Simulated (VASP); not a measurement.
# HgTe (R3m) in VASP: notebook, part 2 of 2

VASP 6.6.1. The steps go on from the part before.

## (4) Single point, PBEsol

File INCAR:

```
SYSTEM = HgTe
PREC = Accurate
ENCUT = 520
EDIFF = 1E-6
ISMEAR = 0
SIGMA = 0.15
LREAL = .FALSE.
LASPH = .TRUE.
NELM = 100
ALGO = Normal
ISIF = 2
LWAVE = .FALSE.
LCHARG = .FALSE.
GGA = PS
NBANDS = 16
```

File KPOINTS:

```
regular mesh
0
G
  14 14 14
  0 0 0
```

File POSCAR:

```
HgTe
1.0
    0.0000000000      3.2235000000      3.2235000000
    3.2235000000      0.0000000000      3.2235000000
    3.2235000000      3.2235000000      0.0000000000
Hg Te
1 1
Direct
    0.0044776661      0.0044776661      0.0044776661
    0.7500000000      0.7500000000      0.7500000000
```

Potentials or basis: VASP PAW PBE potentials, release 64 (Hg, Te).

Command:

```bash
> cat potpaw_PBE.64/Hg/POTCAR potpaw_PBE.64/Te/POTCAR > POTCAR
> mpirun -np 1 vasp_std > vasp.out
```

OUTCAR:

```text
SYSTEM = HgTe
   PREC = Accurate
   ENCUT = 520
   EDIFF = 1E-6
   ISMEAR = 0
   LREAL = .FALSE.
   LASPH = .TRUE.
   NELM = 100
   ISIF = 2
   GGA = PS

 ion  position               nearest neighbor table
   1  0.004  0.004  0.004-   2 2.78   2 2.78   2 2.78   2 2.84
   2  0.750  0.750  0.750-   1 2.78   1 2.78   1 2.78   1 2.84

  LATTYP: Found a face centered cubic cell.
 ALAT       =     6.4470000000

  Lattice vectors:

 A1 = (   0.0000000000,   3.2235000000,   3.2235000000)
[... 642 lines left out ...]

------------------------ aborting loop because EDIFF is reached ----------------------------------------

  FORCE on cell =-STRESS in cart. coord.  units (eV):
  Direction    XX          YY          ZZ          XY          YZ          ZX
  --------------------------------------------------------------------------------------
  -------------------------------------------------------------------------------------
  Total        0.6162746      0.6162746      0.6162746     -0.1584780     -0.1584780     -0.1584780
  in kB       14.7391305     14.7391305     14.7391305     -3.7902382     -3.7902382     -3.7902382
  external PRESSURE =      14.7391305 kB  Pullay stress =       0.0000000 kB

 VOLUME and BASIS-vectors are now :
 -----------------------------------------------------------------------------
  energy-cutoff  :      520.00
  volume of cell :       66.99
      direct lattice vectors                 reciprocal lattice vectors
     0.000000000  3.223500000  3.223500000    -0.155110904  0.155110904  0.155110904
     3.223500000  0.000000000  3.223500000     0.155110904 -0.155110904  0.155110904
     3.223500000  3.223500000  0.000000000     0.155110904  0.155110904 -0.155110904

 POSITION                                       TOTAL-FORCE (eV/Angst)
 -----------------------------------------------------------------------------------
      0.02887      0.02887      0.02887        -0.103069     -0.103069     -0.103069
      4.83525      4.83525      4.83525         0.103069      0.103069      0.103069
 -----------------------------------------------------------------------------------
    total drift:                                0.000042      0.000042      0.000042

  FREE ENERGIE OF THE ION-ELECTRON SYSTEM (eV)
  ---------------------------------------------------
  free  energy   TOTEN  =        -4.3631986273 eV

  energy  without entropy=       -4.3629774950  energy(sigma->0) =       -4.36308806
```

OSZICAR:

```text
N       E                     dE             d eps       ncg     rms          rms(c)
DAV:   1     0.104454977457E+03    0.10445E+03   -0.80190E+03  9248   0.974E+02
DAV:   2    -0.944558238999E+00   -0.10540E+03   -0.98285E+02 10768   0.228E+02
DAV:   3    -0.456843851607E+01   -0.36239E+01   -0.36150E+01 11312   0.436E+01
DAV:   4    -0.460162765047E+01   -0.33189E-01   -0.33187E-01 13560   0.380E+00
DAV:   5    -0.460174374510E+01   -0.11609E-03   -0.11609E-03 12056   0.190E-01    0.782E+00
DAV:   6    -0.437639097737E+01    0.22535E+00   -0.44371E-01 11008   0.922E+00    0.622E+00
DAV:   7    -0.436544670232E+01    0.10944E-01   -0.10135E-01 10944   0.220E+00    0.228E+00
DAV:   8    -0.436342394578E+01    0.20228E-02   -0.10731E-02 10248   0.120E+00    0.576E-01
DAV:   9    -0.436318519362E+01    0.23875E-03   -0.70099E-04 12080   0.307E-01    0.120E-01
DAV:  10    -0.436319305901E+01   -0.78654E-05   -0.76469E-05 11544   0.798E-02    0.502E-02
DAV:  11    -0.436319999772E+01   -0.69387E-05   -0.20490E-05 11608   0.366E-02    0.304E-02
DAV:  12    -0.436319864889E+01    0.13488E-05   -0.33269E-06 10056   0.156E-02    0.153E-02
DAV:  13    -0.436319862733E+01    0.21559E-07   -0.29306E-07  5304   0.312E-03
   1 F= -.43631986E+01 E0= -.43630881E+01  d E =-.221132E-03
```

stdout:

```text
POSCAR found type information on POSCAR HgTe
 POSCAR found :  2 types and       2 ions
 scaLAPACK will be used
 -----------------------------------------------------------------------------
|                                                                             |
|                                                                             |
|     You enforced a specific xc type in the INCAR file but a different       |
|     I HOPE YOU KNOW WHAT YOU ARE DOING!                                     |
|                                                                             |
 -----------------------------------------------------------------------------

 LDA part: xc-table for (Slater+PW92), standard interpolation
 POSCAR, INCAR and KPOINTS ok, starting setup
 FFT: planning ... GRIDC
 FFT: planning ... GRID_SOFT
 FFT: planning ... GRID
 WAVECAR not read
 entering main loop
```

It took 2.9 min on 1 thread of AMD EPYC 9R45 (Zen 5), shared host; peak memory 0.42 GiB.

What came out:

```
Free energy            : -4.3632 eV
Pressure               : 1.5 GPa
Largest force          : 0.179 eV/Å
Band gap on the k mesh : 0.04 eV
```

Forces in eV/Å, atoms in the order of the input:
```
Hg  -0.103 -0.103 -0.103
Te   0.103  0.103  0.103
```

Levels at points of the mesh, in eV from the valence-band top:
```
           k point  band 6  band 7  band 8  band 9  band 10  band 11  band 12  band 13
(0.00, 0.00, 0.00)   -6.84   -0.77    0.00    0.00     0.04     4.15     4.20     4.20
(0.50, 0.00, 0.00)   -6.54   -5.61   -1.08   -0.94     0.69     4.88     5.12     6.76
(0.50, 0.50, 0.50)   -6.49   -5.45   -0.96   -0.96     0.55     4.95     4.95     6.68
(0.50, 0.50, 0.00)   -6.38   -5.50   -2.32   -2.31     1.84     2.38     8.14     8.82
```

Caveat: the cell differs from its parent crystal (all Hg atoms moved -0.050 Å, as atom 1 towards its neighbour atom 2 (Te) at 2.792 Å); the smearing spreads over this small gap; the PAW data sets were made with another functional, which shifts forces and pressure a little; spin-orbit coupling is left out, which moves the levels of the heavy elements.

## (5) Summary

| cell | gap on the mesh (eV) | pressure (GPa) | largest force (eV/Å) |
| --- | --- | --- | --- |
| as given, atomic positions A | 0.07 | 1.6 | 0.32 |
| as given, atomic positions B | none | 1.5 | 0.36 |
| as given, atomic positions C | 0.04 | 1.5 | 0.18 |

Alike in all rows: task single point; level PBEsol; potentials or basis VASP PAW PBE potentials, release 64 (Hg, Te); no spin polarisation; k mesh 14 × 14 × 14; cutoff (eV) 520; smearing gaussian 0.15 eV.

Caveats: the PAW data sets were made with another functional, which shifts forces and pressure a little; spin-orbit coupling is left out, which moves the levels of the heavy elements; the smearing spreads over this small gap (at least some runs); semilocal functionals underestimate gaps, and a narrow one can read as zero (at least some runs).

Total energies depend on the potentials used, so only differences within one code and one set of settings carry meaning.
